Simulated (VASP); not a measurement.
# GeMo (P-6m2) in VASP: settings compared

Aim: see how the results for GeMo move with the level of theory and the settings. Levels: r2SCAN, PBE. Tasks: single point, relaxation of cell and atoms.

All numbers are computed with VASP 6.6.1; they aren't measurements. Logs are shortened: lines on timing, memory, paths and dates and some standing lists are left out, and cuts for length are marked.

## (1) The cell of the first run

It takes space group P-6m2 (No. 187, hexagonal). The conventional cell has a = 3.206 Å, b = 3.206 Å, c = 3.606 Å, α = 90.00°, β = 90.00°, γ = 120.00°. Ge (site symmetry -6m2) has 6 Mo at 2.58 Å and 6 Ge at 3.21 Å within 3.4 Å. Within 3.4 Å of Mo (site symmetry -6m2) lie 6 Ge at 2.58 Å and 6 Mo at 3.21 Å.

## (2) Single point, r2SCAN

File POSCAR:

```
GeMo
1.0
    3.2063156255      0.0000000000      0.0000000000
   -1.6031578127      2.7767507842      0.0000000000
    0.0000000000      0.0000000000      3.6061746810
Ge Mo
1 1
Direct
    0.6666666667      0.3333333333      0.5000000000
    0.0000000000      0.0000000000      0.0000000000
```

File INCAR.step1:

```
SYSTEM = GeMo
PREC = Accurate
ENCUT = 550
ISMEAR = -5
SIGMA = 0.1
LREAL = .False.
LASPH = .True.
NELM = 120
NBANDS = 21
GGA = PE
ALGO = Normal
EDIFF = 1E-5
LWAVE = .True.
LCHARG = .False.
GGA_COMPAT = .False.
```

File INCAR.step2:

```
SYSTEM = GeMo
PREC = Accurate
ENCUT = 550
EDIFF = 1E-6
ISMEAR = -5
SIGMA = 0.1
LREAL = .False.
LASPH = .True.
NELM = 120
ALGO = Normal
ISIF = 2
LWAVE = .False.
LCHARG = .False.
METAGGA = R2SCAN
LMIXTAU = .True.
NBANDS = 21
ISTART = 1
GGA_COMPAT = .False.
```

File KPOINTS:

```
regular mesh
0
Gamma
  18 18 16
  0 0 0
```

Potentials or basis: VASP PAW PBE potentials, release 64 (Ge_d, Mo_sv).

The run is started by

```
$ cat potpaw_PBE.64/Ge_d/POTCAR potpaw_PBE.64/Mo_sv/POTCAR > POTCAR
$ cp INCAR.step1 INCAR
$ mpirun -np 1 vasp_std > vasp.out
$ cp INCAR.step2 INCAR
$ mpirun -np 1 vasp_std > vasp.out
```

OUTCAR:

```text
SYSTEM = GeMo
   PREC = Accurate
   ENCUT = 550
   EDIFF = 1E-6
   ISMEAR = -5
   LREAL = .False.
   LASPH = .True.
   NELM = 120
   ISIF = 2
   METAGGA = R2SCAN
   ISTART = 1

 ion  position               nearest neighbor table
   1  0.667  0.333  0.500-   2 2.58   2 2.58   2 2.58   2 2.58   2 2.58   2 2.58
   2  0.000  0.000  0.000-   1 2.58   1 2.58   1 2.58   1 2.58   1 2.58   1 2.58

  LATTYP: Found a hexagonal cell.
 ALAT       =     3.2063156255
 C/A-ratio  =     1.1247098234

  Lattice vectors:

 A1 = (   3.2063156255,   0.0000000000,   0.0000000000)
 A2 = (  -1.6031578127,   2.7767507842,   0.0000000000)
 A3 = (   0.0000000000,   0.0000000000,   3.6061746810)

Analysis of symmetry for initial positions (statically):
=====================================================================
 Subroutine PRICEL returns:
 Original cell was already a primitive cell.

 Routine SETGRP: Setting up the symmetry group for a
 hexagonal supercell.

 Subroutine GETGRP returns: Found 12 space group operations
 (whereof 12 operations were pure point group operations)
 out of a pool of 24 trial point group operations.

The static configuration has the point symmetry D_3h.

Analysis of symmetry for dynamics (positions and initial velocities):
=====================================================================
 Subroutine PRICEL returns:
 Original cell was already a primitive cell.

 Routine SETGRP: Setting up the symmetry group for a
 hexagonal supercell.

 Subroutine GETGRP returns: Found 12 space group operations
 (whereof 12 operations were pure point group operations)
 out of a pool of 24 trial point group operations.

The dynamic configuration has the point symmetry D_3h.

 Subroutine INISYM returns: Found 12 space group operations
 (whereof 12 operations are pure point group operations),
 and found     1 'primitive' translations

----------------------------------------------------------------------------------------

                                     Primitive cell

  volume of cell :      32.1063

  direct lattice vectors                    reciprocal lattice vectors
     3.206315625  0.000000000  0.000000000     0.311884455  0.180066574  0.000000000
    -1.603157813  2.776750784  0.000000000     0.000000000  0.360133148  0.000000000
     0.000000000  0.000000000  3.606174681     0.000000000  0.000000000  0.277302152
[... 82 lines left out ...]
   LSORBIT =      F    spin-orbit coupling
   LASPH  =      T    aspherical Exc in radial PAW
   ENCUT  =  550.0 eV  40.42 Ry    6.36 a.u.   6.13  6.13  6.90*2*pi/ulx,y,z
   NELM   =    120;   NELMIN=  2; NELMDL=  0     # of ELM steps
   EDIFF  = 0.1E-05   stopping-criterion for ELM
   LREAL  =      F    real-space projection
   EDIFFG = 0.1E-04   stopping-criterion for IOM
   NSW    =      0    number of steps for IOM
   IBRION =     -1    ionic relax: 0-MD 1-quasi-New 2-CG
   NFREE  =      0    steps in history (QN), initial steepest desc. (CG)
   ISIF   =      2    stress and relaxation
   ISYM   =      2    0-nonsym 1-usesym 2-fastsym
   POTIM  = 0.5000    time-step for ionic-motion
   TEBEG  =    0.0;   TEEND  =   0.0 temperature during run
   PSTRESS=    0.0 pullay stress
   NELECT =      28.0000    total number of electrons
   NUPDOWN=      -1.0000    fix difference up-down
   EMIN   =  10.00;   EMAX   =-10.00  energy-range for DOS
   EFERMI =   0.00;   METHOD = LEGACY
   ISMEAR =    -5;   SIGMA  =   0.10  broadening in eV -4-tet -1-fermi 0-gaus
   EFERMI_NEDOS =   21; number of points for ismear=-14 and -15
   IALGO  =     38    algorithm
   IMIX   =      4    mixing-type and parameters
     AMIX     =   0.40;   BMIX     =  1.00
     AMIX_MAG =   1.60;   BMIX_MAG =  1.00
  volume/ion in A,a.u.               =      16.05       108.33
  Fermi-wavevector in a.u.,A,eV,Ry     =   1.564099  2.955718 33.285364  2.446405
  Thomas-Fermi vector in A             =   2.666773
   LORBIT       =      0    0 simple, 1 ext, 2 COOP (PROOUT), +10 PAW based schemes
   METAGGA = R2SCAN    functional components
   LHFCALC =     F    Hartree Fock is set to
   AEXX    =    0.0000 exact exchange contribution
   IVDW    =     0    specifies the selected vdW correction
   LEPSILON=     F    determine dielectric tensor
   LRPA    =     F    only Hartree local field effects (RPA)
 non-spin polarized calculation
 Fermi weights with tetrahedron method with Bloechl corrections
  energy-cutoff  :      550.00
  volume of cell :       32.11
 maximum number of plane-waves:       956
 NGX is ok and might be reduce to    28

 number of electron      28.0000001 magnetization

 Free energy of the ion-electron system (eV)
  ---------------------------------------------------
  ext. energy  EPLUGINS =         0.00000000
  ---------------------------------------------------
  free energy    TOTEN  =       -40.01724174 eV

  energy without entropy =      -40.01724174  energy(sigma->0) =      -40.01724174

 E-fermi :   9.6735     XC(G=0): -13.8431

 val. band max:        9.8190256683   @ k =   0.0000   0.0000   0.2500
 cond. band min:       9.6638366815   @ k =   0.1667  -0.0000   0.3750
 fundamental gap:     -0.1551889869
 Fermi energy:         9.6735368464

 k-point     1 :       0.0000    0.0000    0.0000
  band No.  band energies     occupation
      1     -52.9699      2.00000
      2     -26.3989      2.00000
      3     -26.1647      2.00000
      4     -26.1647      2.00000
      5     -15.0694      2.00000
      6     -15.0694      2.00000
[... 565 lines left out ...]
     20      21.3510      0.00000
     21      22.4610      0.00000

 [... further k-points ...]

------------------------ aborting loop because EDIFF is reached ----------------------------------------

  FORCE on cell =-STRESS in cart. coord.  units (eV):
  Direction    XX          YY          ZZ          XY          YZ          ZX
  --------------------------------------------------------------------------------------
  -------------------------------------------------------------------------------------
  Total       -0.3954606     -0.3954606     -0.8440409     -0.0000000      0.0000000     -0.0000000
  in kB      -19.7343991    -19.7343991    -42.1195894     -0.0000000      0.0000000     -0.0000000
  external PRESSURE =     -27.1961292 kB  Pullay stress =       0.0000000 kB

 VOLUME and BASIS-vectors are now :
 -----------------------------------------------------------------------------
  energy-cutoff  :      550.00
  volume of cell :       32.11
      direct lattice vectors                 reciprocal lattice vectors
     3.206315625  0.000000000  0.000000000     0.311884455  0.180066574  0.000000000
    -1.603157813  2.776750784  0.000000000     0.000000000  0.360133148  0.000000000
     0.000000000  0.000000000  3.606174681     0.000000000  0.000000000  0.277302152

 POSITION                                       TOTAL-FORCE (eV/Angst)
 -----------------------------------------------------------------------------------
      1.60316      0.92558      1.80309        -0.000000      0.000000      0.000000
      0.00000      0.00000      0.00000         0.000000      0.000000      0.000000
 -----------------------------------------------------------------------------------
    total drift:                                0.000001     -0.000000      0.000000

  FREE ENERGIE OF THE ION-ELECTRON SYSTEM (eV)
  ---------------------------------------------------
  free  energy   TOTEN  =       -40.0172417428 eV

  energy  without entropy=      -40.0172417428  energy(sigma->0) =      -40.01724174
```

OUTCAR.step1:

```text
SYSTEM = GeMo
   PREC = Accurate
   ENCUT = 550
   ISMEAR = -5
   LREAL = .False.
   LASPH = .True.
[... 801 lines left out ...]
      1.60316      0.92558      1.80309        -0.000000      0.000000      0.000000
      0.00000      0.00000      0.00000         0.000000      0.000000      0.000000
 -----------------------------------------------------------------------------------
    total drift:                                0.000001     -0.000000      0.000000

  FREE ENERGIE OF THE ION-ELECTRON SYSTEM (eV)
  ---------------------------------------------------
  free  energy   TOTEN  =       -15.5503989777 eV

  energy  without entropy=      -15.5503989777  energy(sigma->0) =      -15.55039898
```

OSZICAR.step1:

```text
N       E                     dE             d eps       ncg     rms          rms(c)
DAV:   1     0.236486863087E+03    0.23649E+03   -0.14768E+04 17073   0.332E+03
DAV:   2     0.458853626249E+01   -0.23190E+03   -0.22362E+03 14712   0.667E+02
DAV:   3    -0.160170964540E+02   -0.20606E+02   -0.20302E+02 15616   0.124E+02
DAV:   4    -0.164595520846E+02   -0.44246E+00   -0.44203E+00 15767   0.191E+01
DAV:   5    -0.164651249007E+02   -0.55728E-02   -0.55726E-02 15650   0.249E+00    0.149E+01
DAV:   6    -0.156269475819E+02    0.83818E+00   -0.34769E+00 15815   0.131E+01    0.251E+00
DAV:   7    -0.155674975700E+02    0.59450E-01   -0.19931E-01 17978   0.537E+00    0.202E+00
DAV:   8    -0.155508825835E+02    0.16615E-01   -0.34233E-02 18932   0.216E+00    0.249E-01
DAV:   9    -0.155503782902E+02    0.50429E-03   -0.21182E-03 16290   0.685E-01    0.109E-01
DAV:  10    -0.155503980829E+02   -0.19793E-04   -0.23387E-04 18646   0.219E-01    0.357E-02
DAV:  11    -0.155503989777E+02   -0.89477E-06   -0.29919E-05 14630   0.859E-02
   1 F= -.15550399E+02 E0= -.15550399E+02  d E =0.000000E+00
```

Wall time 15 min (1 thread of Oxide Virtual Turin-like, shared host); peak memory 0.34 GiB.

Results:

```yaml
Free_energy: -40.0172 eV
Pressure: -2.7 GPa
Band_gap_on_the_k_mesh: zero (bands 14 and 15 overlap by 0.91 eV)
```

Caveat: the PAW data sets were made with another functional, which shifts forces and pressure a little; tetrahedron occupations give inexact forces and stress in metals.

(Part 1 of 2 ends here.)
